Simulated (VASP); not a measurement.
# Y2Sb2AsPt2 (P1) in VASP: single point with PBE

Aim: the single point of Y2Sb2AsPt2 with PBE.

Everything below comes from runs of VASP 6.6.1. Logs are shortened: lines on timing, memory, paths and dates and some standing lists are left out, and cuts for length are marked.

## (1) The cell of the first run

The typed cell holds 7 atoms: a = 4.850 Å, b = 4.915 Å, c = 6.716 Å, α = 83.21°, β = 87.43°, γ = 90.13°.

## (2) Single point, PBE

Input file INCAR:

```
SYSTEM = Y2Sb2AsPt2
PREC = Accurate
ENCUT = 400
EDIFF = 1E-6
ISMEAR = -1
SIGMA = 0.05
LREAL = .FALSE.
LASPH = .TRUE.
NELM = 120
ALGO = Normal
ISIF = 2
LWAVE = .FALSE.
LCHARG = .FALSE.
GGA = PE
NBANDS = 38
GGA_COMPAT = .FALSE.
```

Input file KPOINTS:

```
regular mesh
0
G
  3 3 2
  0 0 0
```

Input file POSCAR:

```
Y2Sb2AsPt2
1.0
   -3.4349690000      0.1078110000      3.4227760000
    3.4755670000      0.2863900000      3.4633750000
    0.1785790000      6.7024070000      0.3942010000
Y Sb Pt As
2 2 2 1
Direct
    0.0635986208      1.0063908465      0.5187030711
    0.4437781546      0.5249096754      1.0014529036
    0.9782967559      0.9441613494      0.9853286259
    0.5034653406      0.5190722200      0.4363590282
    0.9606449849      0.4601379500      0.2523335268
    0.4855813279      0.9856220151      0.7531874299
    0.5099295897      0.0408308366      0.2978347089
```

Potentials or basis: VASP PAW PBE potentials, release 64 (Y_sv, Sb, Pt, As).

Command:

```
> cat potpaw_PBE.64/Y_sv/POTCAR potpaw_PBE.64/Sb/POTCAR potpaw_PBE.64/Pt/POTCAR potpaw_PBE.64/As/POTCAR > POTCAR
> mpirun -np 1 vasp_std > vasp.out
```

OUTCAR:

```text
SYSTEM = Y2Sb2AsPt2
   PREC = Accurate
   ENCUT = 400
   EDIFF = 1E-6
   ISMEAR = -1
   LREAL = .FALSE.
   LASPH = .TRUE.
   NELM = 120
   ISIF = 2
   GGA = PE

 ion  position               nearest neighbor table
   1  0.064  0.006  0.519-   7 2.56   6 2.63   5 2.75   7 3.12   3 3.12   6 3.15   4 3.28   4 3.29
                             5 3.45   3 3.67   4 3.72   4 3.72   2 4.27
   2  0.444  0.525  0.001-   6 2.65   5 2.82   7 2.94   4 2.94   3 3.06   5 3.08   6 3.30   3 3.30
                             7 3.43   3 3.65   4 3.80   3 3.87   1 4.27
   3  0.978  0.944  0.985-   5 2.80   6 2.85   6 2.91   2 3.06   7 3.10   1 3.12   5 3.27   2 3.30
                             2 3.65   1 3.67   2 3.87
   4  0.503  0.519  0.436-   5 2.52   7 2.62   7 2.63   2 2.94   5 2.99   6 3.17   1 3.28   1 3.29
                             6 3.31   1 3.72   1 3.72   2 3.80
   5  0.961  0.460  0.252-   4 2.52   1 2.75   3 2.80   2 2.82   7 2.98   4 2.99   2 3.08   3 3.27
                             1 3.45
   6  0.486  0.986  0.753-   1 2.63   2 2.65   3 2.85   3 2.91   7 3.04   1 3.15   4 3.17   2 3.30
                             4 3.31
   7  0.510  0.041  0.298-   1 2.56   4 2.62   4 2.63   2 2.94   5 2.98   6 3.04   3 3.10   1 3.12
                             2 3.43

  LATTYP: Found a triclinic cell.
 ALAT       =     7.8393388151
 B/A-ratio  =     0.6269574017
 C/A-ratio  =     0.6187210554
 COS(alpha) =     0.0022329636
 COS(beta)  =     0.0397561467
 COS(gamma) =     0.5255961134

  Lattice vectors:

 A1 = (  -3.2969880000,   6.4160170000,  -3.0691740000)
 A2 = (  -3.4755670000,  -0.2863900000,  -3.4633750000)
 A3 = (  -3.4349690000,   0.1078110000,   3.4227760000)

Analysis of symmetry for initial positions (statically):
=====================================================================
 Subroutine PRICEL returns:
 Original cell was already a primitive cell.

 Routine SETGRP: Setting up the symmetry group for a
 triclinic supercell.

 Subroutine GETGRP returns: Found  1 space group operations
 (whereof  1 operations were pure point group operations)
 out of a pool of  2 trial point group operations.

The static configuration has the point symmetry C_1 .

Analysis of symmetry for dynamics (positions and initial velocities):
=====================================================================
 Subroutine PRICEL returns:
 Original cell was already a primitive cell.

 Routine SETGRP: Setting up the symmetry group for a
 triclinic supercell.

[... 101 lines left out ...]
   EDIFFG = 0.1E-04   stopping-criterion for IOM
   NSW    =      0    number of steps for IOM
   IBRION =     -1    ionic relax: 0-MD 1-quasi-New 2-CG
   NFREE  =      0    steps in history (QN), initial steepest desc. (CG)
   ISIF   =      2    stress and relaxation
   ISYM   =      2    0-nonsym 1-usesym 2-fastsym
   POTIM  = 0.5000    time-step for ionic-motion
   TEBEG  =    0.0;   TEEND  =   0.0 temperature during run
   PSTRESS=    0.0 pullay stress
   NELECT =      57.0000    total number of electrons
   NUPDOWN=      -1.0000    fix difference up-down
   EMIN   =  10.00;   EMAX   =-10.00  energy-range for DOS
   EFERMI =   0.00;   METHOD = LEGACY
   ISMEAR =    -1;   SIGMA  =   0.05  broadening in eV -4-tet -1-fermi 0-gaus
   EFERMI_NEDOS =   21; number of points for ismear=-14 and -15
   IALGO  =     38    algorithm
   IMIX   =      4    mixing-type and parameters
     AMIX     =   0.40;   BMIX     =  1.00
     AMIX_MAG =   1.60;   BMIX_MAG =  1.00
  volume/ion in A,a.u.               =      22.69       153.11
  Fermi-wavevector in a.u.,A,eV,Ry     =   1.163396  2.198499 18.415344  1.353490
  Thomas-Fermi vector in A             =   2.299946
   LORBIT       =      0    0 simple, 1 ext, 2 COOP (PROOUT), +10 PAW based schemes
   GGA     = PE    functional components
   LHFCALC =     F    Hartree Fock is set to
   AEXX    =    0.0000 exact exchange contribution
   IVDW    =     0    specifies the selected vdW correction
   LEPSILON=     F    determine dielectric tensor
   LRPA    =     F    only Hartree local field effects (RPA)
 non-spin polarized calculation
  energy-cutoff  :      400.00
  volume of cell :      158.82
 maximum number of plane-waves:      2899
   NGX = 15   NGY = 17   NGZ = 21

 number of electron      57.0000004 magnetization

 Free energy of the ion-electron system (eV)
  ---------------------------------------------------
  ext. energy  EPLUGINS =         0.00000000
  ---------------------------------------------------
  free energy    TOTEN  =       -40.77746961 eV

  energy without entropy =      -40.73973007  energy(sigma->0) =      -40.75859984

 E-fermi :   7.1447     XC(G=0): -10.6554

 val. band max:        7.1218370482   @ k =   0.3333   0.0000  -0.0000
 cond. band min:       7.1858492964   @ k =   0.3333   0.3333   0.0000
 fundamental gap:      0.0640122482
 Fermi energy:         7.1446772085

 k-point     1 :       0.0000    0.0000    0.0000
  band No.  band energies     occupation
      1     -35.5405      2.00000
      2     -35.1935      2.00000
      3     -15.6934      2.00000
      4     -15.6137      2.00000
      5     -15.5862      2.00000
      6     -15.3943      2.00000
[... 399 lines left out ...]
     37      10.5788      0.00000
     38      10.8401      0.00000

------------------------ aborting loop because EDIFF is reached ----------------------------------------

  FORCE on cell =-STRESS in cart. coord.  units (eV):
  Direction    XX          YY          ZZ          XY          YZ          ZX
  --------------------------------------------------------------------------------------
  -------------------------------------------------------------------------------------
  Total       12.4689572     10.2002346      9.0189693     -0.4099050     -4.7657725      0.6238813
  in kB      125.7835223    102.8972516     90.9809616     -4.1350122    -48.0758447      6.2935483
  external PRESSURE =     106.5539118 kB  Pullay stress =       0.0000000 kB

 VOLUME and BASIS-vectors are now :
 -----------------------------------------------------------------------------
  energy-cutoff  :      400.00
  volume of cell :      158.82
      direct lattice vectors                 reciprocal lattice vectors
    -3.434969000  0.107811000  3.422776000    -0.145444071 -0.004732185  0.146347382
     3.475567000  0.286390000  3.463375000     0.144174020 -0.012374077  0.145077373
     0.178579000  6.702407000  0.394201000    -0.003820945  0.149804987 -0.008553131

 POSITION                                       TOTAL-FORCE (eV/Angst)
 -----------------------------------------------------------------------------------
     -0.10362      3.48525      0.44429         1.443690     -0.330315     -2.890879
      0.30025      0.20791      3.33748        -1.743747     -1.142545     -0.543003
      0.09704      6.97994      7.00689         1.046892      0.068356      0.698302
      0.15261      3.12759      3.69300         0.944632      3.430388     -0.853275
     -1.65548      1.92659      4.98117        -0.155009     -0.910615      0.923508
      1.89214      5.38279      5.37252        -0.129392      0.484031      1.609043
     -1.55650      2.06288      2.00419        -1.407066     -1.599300      1.056304
 -----------------------------------------------------------------------------------
    total drift:                                0.000462     -0.000996      0.000424

  FREE ENERGIE OF THE ION-ELECTRON SYSTEM (eV)
  ---------------------------------------------------
  free  energy   TOTEN  =       -40.7774696142 eV

  energy  without entropy=      -40.7397300677  energy(sigma->0) =      -40.75859984
```

OSZICAR:

```text
N       E                     dE             d eps       ncg     rms          rms(c)
DAV:   1     0.297882612669E+03    0.29788E+03   -0.21866E+04   760   0.111E+03
DAV:   2    -0.178647940155E+02   -0.31575E+03   -0.30210E+03   844   0.280E+02
DAV:   3    -0.404651109051E+02   -0.22600E+02   -0.22127E+02  1138   0.583E+01
DAV:   4    -0.421322801952E+02   -0.16672E+01   -0.16592E+01  1162   0.140E+01
DAV:   5    -0.421774531961E+02   -0.45173E-01   -0.45164E-01  1030   0.241E+00    0.489E+01
DAV:   6    -0.409701244560E+02    0.12073E+01   -0.27457E+00   918   0.816E+00    0.290E+01
DAV:   7    -0.408661935407E+02    0.10393E+00   -0.21690E+00   986   0.676E+00    0.603E+00
DAV:   8    -0.408009711240E+02    0.65222E-01   -0.98149E-01   980   0.548E+00    0.211E+00
DAV:   9    -0.407798817996E+02    0.21089E-01   -0.15110E-01   932   0.256E+00    0.889E-01
DAV:  10    -0.407781658464E+02    0.17160E-02   -0.27269E-02   968   0.100E+00    0.305E-01
DAV:  11    -0.407774409831E+02    0.72486E-03   -0.42138E-03   994   0.430E-01    0.156E-01
DAV:  12    -0.407774607820E+02   -0.19799E-04   -0.64971E-04  1032   0.143E-01    0.646E-02
DAV:  13    -0.407774611738E+02   -0.39180E-06   -0.87884E-05  1104   0.444E-02    0.198E-02
DAV:  14    -0.407774674749E+02   -0.63011E-05   -0.14526E-05   904   0.207E-02    0.814E-03
DAV:  15    -0.407774694171E+02   -0.19422E-05   -0.30339E-06   832   0.925E-03    0.340E-03
DAV:  16    -0.407774696142E+02   -0.19710E-06   -0.79385E-07   628   0.397E-03
   1 F= -.40777470E+02 E0= -.40758600E+02  d E =-.377395E-01
```

Run time: 65 s. Hardware: 1 thread of Intel Xeon 8481C, shared host; peak memory 0.24 GiB.

Results:

| Property | Result |
| --- | --- |
| Free energy | -40.7775 eV |
| Pressure | 10.7 GPa |
| Largest force | 3.659 eV/Å |
| Band gap on the k mesh | zero (an odd number of electrons rules out a gap without spin polarisation) |

Forces on the atoms (eV/Å):
```
Y    1.444 -0.330 -2.891
Y   -1.744 -1.143 -0.543
Sb   1.047  0.068  0.698
Sb   0.945  3.430 -0.853
Pt  -0.155 -0.911  0.924
Pt  -0.129  0.484  1.609
As  -1.407 -1.599  1.056
```

Caveat: the k points lie up to 0.47 Å⁻¹ apart, too coarse for converged energies and pressures of a metal; spin-orbit coupling is left out, which moves the levels of the heavy elements; an odd number of electrons without spin polarisation forces a metal; a magnetic or distorted state may lie lower.

The gap in the log of VASP goes by the Fermi energy; the results here count the filled bands.